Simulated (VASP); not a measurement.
# MoS2 (P6_3/mmc) in VASP: single point with PBE

Aim: the single point of MoS2 with PBE.

All numbers are computed with VASP 6.6.1; they aren't measurements. Logs are shortened: lines on timing, memory, paths and dates and some standing lists are left out, and cuts for length are marked.

### 1 The cell of the first run

It takes space group P6_3/mmc (No. 194, hexagonal). The conventional cell has a = 3.169 Å, b = 3.169 Å, c = 12.324 Å, α = 90.00°, β = 90.00°, γ = 120.00°. Within 3.2 Å of Mo (site symmetry -6m2) lie 6 S at 2.41 Å and 6 Mo at 3.17 Å. Within 3.2 Å of S (site symmetry 3m) lie 3 Mo at 2.41 Å and 7 S at 3.13 to 3.17 Å.

### 2 Single point, PBE

INCAR

```
SYSTEM = MoS2
PREC = Accurate
ENCUT = 500
EDIFF = 1E-6
ISMEAR = -1
SIGMA = 0.1
LREAL = .False.
LASPH = .True.
NELM = 120
ALGO = Normal
ISIF = 2
LWAVE = .False.
LCHARG = .False.
GGA = PE
NBANDS = 35
GGA_COMPAT = .False.
```

KPOINTS

```
regular mesh
0
Gamma
  7 7 2
  0 0 0
```

POSCAR

```
MoS2
1.0
    3.1690000000      0.0000000000      0.0000000000
   -1.5845000000      2.7444345000      0.0000000000
    0.0000000000      0.0000000000     12.3240000000
Mo S
2 4
Direct
    0.3333333300      0.6666666700      0.2500000000
    0.6666666700      0.3333333300      0.7500000000
    0.3333333300      0.6666666700      0.6230000000
    0.6666666700      0.3333333300      0.1230000000
    0.3333333300      0.6666666700      0.8770000000
    0.6666666700      0.3333333300      0.3770000000
```

Potentials or basis: VASP PAW PBE potentials, release 64 (Mo_sv, S).

Run with:

```console
$ cat potpaw_PBE.64/Mo_sv/POTCAR potpaw_PBE.64/S/POTCAR > POTCAR
$ mpirun -np 1 vasp_std > vasp.out
```

OUTCAR:

```text
SYSTEM = MoS2
   PREC = Accurate
   ENCUT = 500
   EDIFF = 1E-6
   ISMEAR = -1
   LREAL = .False.
   LASPH = .True.
   NELM = 120
   ISIF = 2
   GGA = PE

 ion  position               nearest neighbor table
   1  0.333  0.667  0.250-   4 2.41   6 2.41   4 2.41   6 2.41   4 2.41   6 2.41
   2  0.667  0.333  0.750-   3 2.41   5 2.41   3 2.41   5 2.41   3 2.41   5 2.41
   3  0.333  0.667  0.623-   2 2.41   2 2.41   2 2.41
   4  0.667  0.333  0.123-   1 2.41   1 2.41   1 2.41
   5  0.333  0.667  0.877-   2 2.41   2 2.41   2 2.41
   6  0.667  0.333  0.377-   1 2.41   1 2.41   1 2.41

  LATTYP: Found a hexagonal cell.
 ALAT       =     3.1690000000
 C/A-ratio  =     3.8889239508

  Lattice vectors:

 A1 = (   3.1690000000,   0.0000000000,   0.0000000000)
 A2 = (  -1.5845000000,   2.7444345000,   0.0000000000)
 A3 = (   0.0000000000,   0.0000000000,  12.3240000000)

Analysis of symmetry for initial positions (statically):
=====================================================================
 Subroutine PRICEL returns:
 Original cell was already a primitive cell.

 Routine SETGRP: Setting up the symmetry group for a
 hexagonal supercell.

 Subroutine GETGRP returns: Found 24 space group operations
 (whereof 12 operations were pure point group operations)
 out of a pool of 24 trial point group operations.

The static configuration has the point symmetry D_3d.
 The point group associated with its full space group is D_6h.

Analysis of symmetry for dynamics (positions and initial velocities):
=====================================================================
 Subroutine PRICEL returns:
 Original cell was already a primitive cell.

 Routine SETGRP: Setting up the symmetry group for a
 hexagonal supercell.

 Subroutine GETGRP returns: Found 24 space group operations
 (whereof 12 operations were pure point group operations)
 out of a pool of 24 trial point group operations.

The dynamic configuration has the point symmetry D_3d.
 The point group associated with its full space group is D_6h.

 Subroutine INISYM returns: Found 24 space group operations
 (whereof 12 operations are pure point group operations),
 and found     1 'primitive' translations

----------------------------------------------------------------------------------------

                                     Primitive cell

  volume of cell :     107.1832
[... 88 lines left out ...]
   EDIFF  = 0.1E-05   stopping-criterion for ELM
   LREAL  =      F    real-space projection
   EDIFFG = 0.1E-04   stopping-criterion for IOM
   NSW    =      0    number of steps for IOM
   IBRION =     -1    ionic relax: 0-MD 1-quasi-New 2-CG
   NFREE  =      0    steps in history (QN), initial steepest desc. (CG)
   ISIF   =      2    stress and relaxation
   ISYM   =      2    0-nonsym 1-usesym 2-fastsym
   POTIM  = 0.5000    time-step for ionic-motion
   TEBEG  =    0.0;   TEEND  =   0.0 temperature during run
   PSTRESS=    0.0 pullay stress
   NELECT =      52.0000    total number of electrons
   NUPDOWN=      -1.0000    fix difference up-down
   EMIN   =  10.00;   EMAX   =-10.00  energy-range for DOS
   EFERMI =   0.00;   METHOD = LEGACY
   ISMEAR =    -1;   SIGMA  =   0.10  broadening in eV -4-tet -1-fermi 0-gaus
   EFERMI_NEDOS =   21; number of points for ismear=-14 and -15
   IALGO  =     38    algorithm
   IMIX   =      4    mixing-type and parameters
     AMIX     =   0.40;   BMIX     =  1.00
     AMIX_MAG =   1.60;   BMIX_MAG =  1.00
  volume/ion in A,a.u.               =      17.86       120.55
  Fermi-wavevector in a.u.,A,eV,Ry     =   1.286373  2.430893 22.514325  1.654756
  Thomas-Fermi vector in A             =   2.418452
   LORBIT       =      0    0 simple, 1 ext, 2 COOP (PROOUT), +10 PAW based schemes
   GGA     = PE    functional components
   LHFCALC =     F    Hartree Fock is set to
   AEXX    =    0.0000 exact exchange contribution
   IVDW    =     0    specifies the selected vdW correction
   LEPSILON=     F    determine dielectric tensor
   LRPA    =     F    only Hartree local field effects (RPA)
 non-spin polarized calculation
  energy-cutoff  :      500.00
  volume of cell :      107.18
 maximum number of plane-waves:      2739
 NGX is ok and might be reduce to    24

 number of electron      51.9999989 magnetization

 Free energy of the ion-electron system (eV)
  ---------------------------------------------------
  ext. energy  EPLUGINS =         0.00000000
  ---------------------------------------------------
  free energy    TOTEN  =       -43.61467519 eV

  energy without entropy =      -43.61397336  energy(sigma->0) =      -43.61432428

 E-fermi :   7.8677     XC(G=0): -10.8174

 val. band max:        7.4844670225   @ k =   0.0000   0.0000   0.0000
 cond. band min:       8.4880191275   @ k =   0.1429   0.1429   0.0000
 fundamental gap:      1.0035521049
 Fermi energy:         7.8676873029

 k-point     1 :       0.0000    0.0000    0.0000
  band No.  band energies     occupation
      1     -54.0205      2.00000
      2     -54.0205      2.00000
      3     -28.1689      2.00000
      4     -28.1688      2.00000
      5     -27.9506      2.00000
      6     -27.9506      2.00000
[... 597 lines left out ...]
     34      11.5975      0.00000
     35      14.1936      0.00000

------------------------ aborting loop because EDIFF is reached ----------------------------------------

  FORCE on cell =-STRESS in cart. coord.  units (eV):
  Direction    XX          YY          ZZ          XY          YZ          ZX
  --------------------------------------------------------------------------------------
  -------------------------------------------------------------------------------------
  Total        1.1599000      1.1599000      1.3891291      0.0000000      0.0000000      0.0000000
  in kB       17.3382135     17.3382134     20.7647356      0.0000000      0.0000000      0.0000000
  external PRESSURE =      18.4803875 kB  Pullay stress =       0.0000000 kB

 VOLUME and BASIS-vectors are now :
 -----------------------------------------------------------------------------
  energy-cutoff  :      500.00
  volume of cell :      107.18
      direct lattice vectors                 reciprocal lattice vectors
     3.169000000  0.000000000  0.000000000     0.315556958  0.182186895  0.000000000
    -1.584500000  2.744434500  0.000000000     0.000000000  0.364373790  0.000000000
     0.000000000  0.000000000 12.324000000     0.000000000  0.000000000  0.081142486

 POSITION                                       TOTAL-FORCE (eV/Angst)
 -----------------------------------------------------------------------------------
     -0.00000      1.82962      3.08100        -0.000000      0.000000     -0.000000
      1.58450      0.91481      9.24300        -0.000000     -0.000000     -0.000000
     -0.00000      1.82962      7.67785         0.000000     -0.000000      0.078235
      1.58450      0.91481      1.51585        -0.000000      0.000000      0.078235
     -0.00000      1.82962     10.80815         0.000000     -0.000000     -0.078235
      1.58450      0.91481      4.64615         0.000000      0.000000     -0.078235
 -----------------------------------------------------------------------------------
    total drift:                               -0.000014      0.000008     -0.000000

  FREE ENERGIE OF THE ION-ELECTRON SYSTEM (eV)
  ---------------------------------------------------
  free  energy   TOTEN  =       -43.6146751949 eV

  energy  without entropy=      -43.6139733604  energy(sigma->0) =      -43.61432428
```

OSZICAR:

```text
N       E                     dE             d eps       ncg     rms          rms(c)
DAV:   1     0.436239468548E+03    0.43624E+03   -0.28742E+04  1240   0.137E+03
DAV:   2    -0.242337286248E+02   -0.46047E+03   -0.44541E+03  1355   0.364E+02
DAV:   3    -0.461348943029E+02   -0.21901E+02   -0.21502E+02  1392   0.728E+01
DAV:   4    -0.465624009933E+02   -0.42751E+00   -0.42621E+00  1319   0.102E+01
DAV:   5    -0.465706544461E+02   -0.82535E-02   -0.82522E-02  1331   0.143E+00    0.339E+01
DAV:   6    -0.444154207602E+02    0.21552E+01   -0.12506E+01  1209   0.226E+01    0.127E+01
DAV:   7    -0.439878058944E+02    0.42761E+00   -0.59817E+00  1185   0.148E+01    0.810E+00
DAV:   8    -0.436127409739E+02    0.37506E+00   -0.86170E-01  1185   0.629E+00    0.295E+00
DAV:   9    -0.436233227386E+02   -0.10582E-01   -0.10493E-01  1284   0.161E+00    0.131E+00
DAV:  10    -0.436147326454E+02    0.85901E-02   -0.34759E-02  1223   0.125E+00    0.410E-01
DAV:  11    -0.436148590287E+02   -0.12638E-03   -0.19762E-03  1228   0.237E-01    0.235E-01
DAV:  12    -0.436146732934E+02    0.18574E-03   -0.46414E-04  1254   0.126E-01    0.115E-01
DAV:  13    -0.436146708901E+02    0.24033E-05   -0.17980E-04  1285   0.681E-02    0.838E-03
DAV:  14    -0.436146745415E+02   -0.36514E-05   -0.11713E-05  1113   0.160E-02    0.178E-02
DAV:  15    -0.436146751949E+02   -0.65340E-06   -0.73279E-07   832   0.432E-03
   1 F= -.43614675E+02 E0= -.43614324E+02  d E =-.701834E-03
```

It took 99 s on 1 thread of Intel Xeon (Emerald Rapids), shared host; peak memory 0.23 GiB.

What came out:

| Quantity | Value |
| --- | --- |
| Free energy | -43.6147 eV |
| Pressure | 1.8 GPa |
| Largest force | 0.078 eV/Å |
| Band gap on the k mesh | 1.00 eV (least direct gap 2.05 eV) |

Forces on the atoms (eV/Å):
```
Mo   0.000  0.000  0.000
Mo   0.000  0.000  0.000
S    0.000  0.000  0.078
S    0.000  0.000  0.078
S    0.000  0.000 -0.078
S    0.000  0.000 -0.078
```

Caveat: this functional lacks dispersion, which binds layers or chains, so the pressure and a relaxed spacing across them are unreliable.
